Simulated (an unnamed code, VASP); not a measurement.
One calculation of Hg, two programs

```
Hg
1.0
     1.74632    1.00824    2.14788
    -1.74632    1.00824    2.14788
     0.00000   -2.01648    2.14788
Hg
1
Cartesian
  -1.7463 1.0082 2.1479
```

Alike in both runs: task single point; functional LDA; k mesh 11 × 11 × 11; occupations fermi-dirac, width 0.1 eV; no spin polarisation.

```csv
,VASP,unnamed code
version,VASP 6.6.1,unnamed code
potentials or method,"VASP PAW LDA potentials, release 64 (Hg_sv_GW), cutoff 500 eV","plane waves (420 eV) with PAW, scalar-relativistic"
valence electrons in the cell,20,20
```

|  | VASP | unnamed code | unnamed code less VASP |
| --- | --- | --- | --- |
| pressure (GPa) | -1.1 | 0.0 | +1.14 |
| traceless stress, the component that is largest in VASP (GPa) | 0.11 | -0.03 | -0.134 |

LDA's correlation is that of Perdew and Zunger in VASP and of Perdew and Wang (1992) in the unnamed code.

Neither program's run includes spin-orbit coupling.

Time and hardware:

- unnamed code: 0.95 s of wall time on 2 threads of an Arm Neoverse V2, started by `dft run input.yaml --threads 2 --pin off --max-ram 5120MiB --backend cpu --events-out ev --progress --plain --runs-dir out`.

Each time is that of a single run on a shared host, so it is rough. A time includes anything else that the run computed. The unnamed code was a development build.
